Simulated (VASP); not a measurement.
# TiO2 in VASP: single point with PBE

Aim: the single point of TiO2 with PBE.

Program: VASP 6.6.1. These are calculated values, not measurements. Logs are shortened: lines on timing, memory, paths and dates and some standing lists are left out, and cuts for length are marked.

### 1 The cell of the first run

The cell holds a disordered packing, 18 atoms: a = 5.969 Å, b = 6.077 Å, c = 5.962 Å, α = 91.03°, β = 92.39°, γ = 91.22°.

### 2 Single point, PBE

INCAR reads:

```
PREC = Accurate
ENCUT = 520
EDIFF = 1E-6
ISMEAR = -1
SIGMA = 0.2111
LREAL = F
LASPH = T
NELM = 120
ALGO = Normal
ISIF = 2
LWAVE = F
LCHARG = F
GGA = PE
NBANDS = 87
GGA_COMPAT = F
```

KPOINTS reads:

```
Automatic mesh
0
Gamma
  3 3 3
```

POSCAR reads:

```
TiO2
1.0
    5.9678230000     -0.0646880000     -0.1248110000
   -0.0646880000      6.0763150000     -0.0548890000
   -0.1248110000     -0.0548890000      5.9604060000
Ti O
6 12
Direct
    0.9345080865      0.1947272095      0.9022029398
    0.4977427726      0.8168808901      0.6976638352
    0.9602313190      0.5664669993      0.6115318740
    0.6618895012      0.5252027265      0.1864205946
    0.0701195391      0.0688809109      0.4216371923
    0.5235828925      0.0323020145      0.1434882167
    0.9399303262      0.9616644198      0.6785838901
    0.4641140149      0.3110356162      0.2031704074
    0.1624949005      0.3590315517      0.7431666863
    0.9111365039      0.3645820741      0.3572004721
    0.7767627554      0.9546837902      0.2970065931
    0.2135003858      0.6972044752      0.5455418410
    0.6376615520      0.0403622679      0.8702213188
    0.1764407760      0.0658501082      0.1030880156
    0.6318997963      0.6354329213      0.4764648411
    0.3701955145      0.0309441548      0.4970199662
    0.4520163523      0.6789553799      0.9621389475
    0.7784251557      0.4336029000      0.9018796361
```

Potentials or basis: VASP PAW PBE potentials, release 64 (Ti_sv, O).

On the command line:

```sh
cat potpaw_PBE.64/Ti_sv/POTCAR potpaw_PBE.64/O/POTCAR > POTCAR
mpirun -np 1 vasp_std > vasp.out
```

OUTCAR:

```text
PREC = Accurate
   ENCUT = 520
   EDIFF = 1E-6
   ISMEAR = -1
   LREAL = F
   LASPH = T
   NELM = 120
   ISIF = 2
   GGA = PE

 ion  position               nearest neighbor table
   1  0.935  0.195  0.902-  18 1.74   7 1.93   9 1.96  13 1.99  14 2.02   3 2.88
   2  0.498  0.817  0.698-  17 1.83  13 1.85  15 1.92  16 1.93  12 2.01
   3  0.960  0.566  0.612-  12 1.76   9 1.92  10 1.94  15 2.14  18 2.24   7 2.43   1 2.88
   4  0.662  0.525  0.186-   8 1.75  15 1.86  18 1.94  10 2.04  17 2.05
   5  0.070  0.069  0.422-  16 1.85   7 1.87  11 1.98  14 2.03  10 2.08
   6  0.524  0.032  0.143-   8 1.77  13 1.79  11 1.81  14 2.09  16 2.33  17 2.41
   7  0.940  0.962  0.679-   5 1.87   1 1.93   3 2.43
   8  0.464  0.311  0.203-   4 1.75   6 1.77
   9  0.162  0.359  0.743-   3 1.92   1 1.96
  10  0.911  0.365  0.357-   3 1.94   4 2.04   5 2.08
  11  0.777  0.955  0.297-   6 1.81   5 1.98
  12  0.214  0.697  0.546-   3 1.76   2 2.01
  13  0.638  0.040  0.870-   6 1.79   2 1.85   1 1.99
  14  0.176  0.066  0.103-   1 2.02   5 2.03   6 2.09
  15  0.632  0.635  0.476-   4 1.86   2 1.92   3 2.14
  16  0.370  0.031  0.497-   5 1.85   2 1.93   6 2.33
  17  0.452  0.679  0.962-   2 1.83   4 2.05   6 2.41
  18  0.778  0.434  0.902-   1 1.74   4 1.94   3 2.24

  LATTYP: Found a triclinic cell.
 ALAT       =     5.9619653029
 B/A-ratio  =     1.4443304779
 C/A-ratio  =     1.6963816805
 COS(alpha) =     0.0003445537
 COS(beta)  =     0.5540354769
 COS(gamma) =     0.7212921813

  Lattice vectors:

 A1 = (   0.1248110000,   0.0548890000,  -5.9604060000)
 A2 = (   6.0926340000,  -0.0097990000,  -6.0852170000)
 A3 = (  -5.7783240000,  -5.9567380000,  -5.7807060000)

Analysis of symmetry for initial positions (statically):
=====================================================================
 Subroutine PRICEL returns:
 Original cell was already a primitive cell.

 Routine SETGRP: Setting up the symmetry group for a
 triclinic supercell.

 Subroutine GETGRP returns: Found  1 space group operations
 (whereof  1 operations were pure point group operations)
 out of a pool of  2 trial point group operations.

The static configuration has the point symmetry C_1 .

Analysis of symmetry for dynamics (positions and initial velocities):
=====================================================================
 Subroutine PRICEL returns:
 Original cell was already a primitive cell.

 Routine SETGRP: Setting up the symmetry group for a
 triclinic supercell.

 Subroutine GETGRP returns: Found  1 space group operations
 (whereof  1 operations were pure point group operations)
 out of a pool of  2 trial point group operations.

The dynamic configuration has the point symmetry C_1 .

 Subroutine INISYM returns: Found  1 space group operations
 (whereof  1 operations are pure point group operations),
 and found     1 'primitive' translations

----------------------------------------------------------------------------------------

                                     Primitive cell

  volume of cell :     216.0000

  direct lattice vectors                    reciprocal lattice vectors
     5.967823000 -0.064688000 -0.124811000     0.167658758  0.001816748  0.003527507
    -0.064688000  6.076315000 -0.054889000     0.001816748  0.164606808  0.001553896
    -0.124811000 -0.054889000  5.960406000     0.003527507  0.001553896  0.167861982

  length of vectors
     5.969478510  6.076907217  5.961965303     0.167705704  0.164624167  0.167906232

  position of ions in fractional coordinates (direct lattice)
     0.934508087  0.194727210  0.902202940
     0.497742773  0.816880890  0.697663835
     0.960231319  0.566466999  0.611531874
     0.661889501  0.525202726  0.186420595
     0.070119539  0.068880911  0.421637192
     0.523582893  0.032302014  0.143488217
[... 10 lines left out ...]
     0.452016352  0.678955380  0.962138948
     0.778425156  0.433602900  0.901879636

  ion indices of the primitive-cell ions
   primitive index   ion index
                 1           1
                 2           2
                 3           3
                 4           4
                 5           5
                 6           6
[... 10 lines left out ...]
                17          17
                18          18

----------------------------------------------------------------------------------------

 KPOINTS: Automatic mesh

Automatic generation of k-mesh.
 Grid dimensions read from file:
 generate k-points for:    3    3    3

 Generating k-lattice:

  Cartesian coordinates                     Fractional coordinates (reciprocal lattice)
     0.055886253  0.000605583  0.001175836     0.333333333 -0.000000000 -0.000000000
     0.000605583  0.054868936  0.000517965    -0.000000000  0.333333333 -0.000000000
     0.001175836  0.000517965  0.055953994     0.000000000  0.000000000  0.333333333

  Length of vectors
     0.055901901  0.054874722  0.055968744

  Shift w.r.t. Gamma in fractional coordinates (k-lattice)
     0.000000000  0.000000000  0.000000000

 Subroutine IBZKPT returns following result:
 ===========================================

 Found     14 irreducible k-points:

 Following reciprocal coordinates:
            Coordinates               Weight
  0.000000  0.000000  0.000000      1.000000
  0.333333  0.000000 -0.000000      2.000000
  0.000000  0.333333 -0.000000      2.000000
  0.333333  0.333333 -0.000000      2.000000
 -0.333333  0.333333  0.000000      2.000000
 -0.000000 -0.000000  0.333333      2.000000
  0.333333 -0.000000  0.333333      2.000000
 -0.333333 -0.000000  0.333333      2.000000
  0.000000  0.333333  0.333333      2.000000
  0.333333  0.333333  0.333333      2.000000
 -0.333333  0.333333  0.333333      2.000000
  0.000000 -0.333333  0.333333      2.000000
  0.333333 -0.333333  0.333333      2.000000
 -0.333333 -0.333333  0.333333      2.000000
   k-points           NKPTS =     14   k-points in BZ     NKDIM =     14   number of bands    NBANDS=     87
   number of dos      NEDOS =    301   number of ions     NIONS =     18
   total plane-waves  NPLWV = 110592
   dimension x,y,z NGX =    48 NGY =   48 NGZ =   48
   dimension x,y,z NGXF=    96 NGYF=   96 NGZF=   96
   ions per type =               6  12
   NGX,Y,Z   is equivalent  to a cutoff of  13.37, 13.13, 13.38 a.u.
   NGXF,Y,Z  is equivalent  to a cutoff of  26.74, 26.26, 26.77 a.u.
 SYSTEM =  unknown system
   PREC   = accura    normal or accurate (medium, high low for compatibility)
   ISTART =      0    job   : 0-new  1-cont  2-samecut
   ICHARG =      2    charge: 1-file 2-atom 10-const
   ISPIN  =      1    spin polarized calculation?
   LNONCOLLINEAR =      F non collinear calculations
   LSORBIT =      F    spin-orbit coupling
   LASPH  =      T    aspherical Exc in radial PAW
   ENCUT  =  520.0 eV  38.22 Ry    6.18 a.u.  11.10 11.30 11.09*2*pi/ulx,y,z
   NELM   =    120;   NELMIN=  2; NELMDL= -5     # of ELM steps
   EDIFF  = 0.1E-05   stopping-criterion for ELM
   LREAL  =      F    real-space projection
   EDIFFG = 0.1E-04   stopping-criterion for IOM
   NSW    =      0    number of steps for IOM
   IBRION =     -1    ionic relax: 0-MD 1-quasi-New 2-CG
   NFREE  =      0    steps in history (QN), initial steepest desc. (CG)
   ISIF   =      2    stress and relaxation
   ISYM   =      2    0-nonsym 1-usesym 2-fastsym
   POTIM  = 0.5000    time-step for ionic-motion
   TEBEG  =    0.0;   TEEND  =   0.0 temperature during run
   PSTRESS=    0.0 pullay stress
   NELECT =     144.0000    total number of electrons
   NUPDOWN=      -1.0000    fix difference up-down
   EMIN   =  10.00;   EMAX   =-10.00  energy-range for DOS
   EFERMI =   0.00;   METHOD = LEGACY
   ISMEAR =    -1;   SIGMA  =   0.21  broadening in eV -4-tet -1-fermi 0-gaus
   EFERMI_NEDOS =   21; number of points for ismear=-14 and -15
   IALGO  =     38    algorithm
   IMIX   =      4    mixing-type and parameters
     AMIX     =   0.40;   BMIX     =  1.00
     AMIX_MAG =   1.60;   BMIX_MAG =  1.00
  volume/ion in A,a.u.               =      12.00        80.98
  Fermi-wavevector in a.u.,A,eV,Ry     =   1.430137  2.702568 27.827898  2.045293
  Thomas-Fermi vector in A             =   2.550015
   LORBIT       =      0    0 simple, 1 ext, 2 COOP (PROOUT), +10 PAW based schemes
   GGA     = PE    functional components
   LHFCALC =     F    Hartree Fock is set to
   AEXX    =    0.0000 exact exchange contribution
   IVDW    =     0    specifies the selected vdW correction
   LEPSILON=     F    determine dielectric tensor
   LRPA    =     F    only Hartree local field effects (RPA)
 non-spin polarized calculation
  energy-cutoff  :      520.00
  volume of cell :      216.00
 maximum number of plane-waves:      5823
 NGX is ok and might be reduce to    48

 number of electron     144.0000022 magnetization

 Free energy of the ion-electron system (eV)
  ---------------------------------------------------
  ext. energy  EPLUGINS =         0.00000000
  ---------------------------------------------------
  free energy    TOTEN  =      -153.61870920 eV

  energy without entropy =     -153.54280423  energy(sigma->0) =     -153.58075672

 E-fermi :   4.4904     XC(G=0): -10.3941

 val. band max:        3.6092264302   @ k =  -0.3333   0.3333   0.3333
 cond. band min:       5.3686728885   @ k =   0.3333   0.0000  -0.0000
 fundamental gap:      1.7594464583
 Fermi energy:         4.4903635161

 k-point     1 :       0.0000    0.0000    0.0000
  band No.  band energies     occupation
      1     -53.4450      2.00000
      2     -53.2442      2.00000
      3     -53.1945      2.00000
      4     -53.1544      2.00000
      5     -53.1141      2.00000
      6     -53.0661      2.00000
[... 76 lines left out ...]
     83       6.8675      0.00003
     84       6.9291      0.00002

 k-point     2 :       0.3333    0.0000   -0.0000
  band No.  band energies     occupation
      1     -53.4450      2.00000
      2     -53.2439      2.00000
      3     -53.1945      2.00000
      4     -53.1546      2.00000
      5     -53.1141      2.00000
      6     -53.0662      2.00000
[... 1037 lines left out ...]
  band No.  band energies     occupation
      1     -53.4448      2.00000
      2     -53.2438      2.00000
      3     -53.1931      2.00000
      4     -53.1558      2.00000
      5     -53.1143      2.00000
      6     -53.0665      2.00000
[... 76 lines left out ...]
     83       6.8863      0.00002
     84       6.9638      0.00002
 [bands above 84 left out]

------------------------ aborting loop because EDIFF is reached ----------------------------------------

  FORCE on cell =-STRESS in cart. coord.  units (eV):
  Direction    XX          YY          ZZ          XY          YZ          ZX
  --------------------------------------------------------------------------------------
  -------------------------------------------------------------------------------------
  Total        5.1903760     16.5448487      4.6924074      2.9400788      1.4259056     -8.4821547
  in kB       38.4995502    122.7212114     34.8058743     21.8079986     10.5766371    -62.9162782
  external PRESSURE =      65.3422120 kB  Pullay stress =       0.0000000 kB

 VOLUME and BASIS-vectors are now :
 -----------------------------------------------------------------------------
  energy-cutoff  :      520.00
  volume of cell :      216.00
      direct lattice vectors                 reciprocal lattice vectors
     5.967823000 -0.064688000 -0.124811000     0.167658758  0.001816748  0.003527507
    -0.064688000  6.076315000 -0.054889000     0.001816748  0.164606808  0.001553896
    -0.124811000 -0.054889000  5.960406000     0.003527507  0.001553896  0.167861982

 POSITION                                       TOTAL-FORCE (eV/Angst)
 -----------------------------------------------------------------------------------
      5.45178      1.07325      5.25017         5.169951     -3.538112      0.171653
      2.83052      4.89313      4.05140        -1.057622     -1.322209     -2.951673
      5.61752      3.34635      3.49404         1.650158     -0.572838     -0.034016
      3.89280      3.13825      0.99970        -1.266684      0.304634     -0.206209
      0.36138      0.39086      2.50060         0.359540      0.985835     -0.245639
      3.10465      0.15453      0.78813        -2.663365     -2.042697      2.176151
[... 10 lines left out ...]
      2.53355      4.04350      5.64105         0.378678      1.271896      1.660645
      4.50489      2.53485      5.25461        -0.054079      2.895477     -0.549329
 -----------------------------------------------------------------------------------
    total drift:                               -0.001461     -0.000057     -0.000426

  FREE ENERGIE OF THE ION-ELECTRON SYSTEM (eV)
  ---------------------------------------------------
  free  energy   TOTEN  =      -153.6187091983 eV

  energy  without entropy=     -153.5428042328  energy(sigma->0) =     -153.58075672
```

It took 12 min on 1 thread of Oxide Virtual Turin-like, shared host; peak memory 0.38 GiB.

Results:

| Property | Result |
| --- | --- |
| Free energy | -153.6187 eV |
| Pressure | 6.5 GPa |
| Largest force | 6.267 eV/Å |
| Band gap on the k mesh | 1.76 eV (least direct gap 1.84 eV) |

Forces on the atoms (eV/Å):
```
Ti   5.170 -3.538  0.172
Ti  -1.058 -1.322 -2.952
Ti   1.650 -0.573 -0.034
Ti  -1.267  0.305 -0.206
Ti   0.360  0.986 -0.246
Ti  -2.663 -2.043  2.176
O    0.627 -0.318  0.242
O    1.063  1.872  0.117
O   -2.745 -1.364  0.050
O    0.571  0.390 -0.293
O    0.256  0.060 -2.022
O   -1.093 -0.323 -0.300
O   -0.569  1.524  0.272
O   -1.828 -0.712 -0.036
O    0.557  0.237  1.943
O    0.644  0.652  0.006
O    0.379  1.272  1.661
O   -0.054  2.895 -0.549
```

Levels at points of the mesh, in eV from the valence-band top:
| k point | band 70 | band 71 | band 72 | band 73 | band 74 | band 75 |
| --- | --- | --- | --- | --- | --- | --- |
| (0.00, 0.00, 0.00) | -0.59 | -0.52 | -0.20 | 1.86 | 2.19 | 2.33 |

Caveat: the atoms stand as in a frame of molecular dynamics.
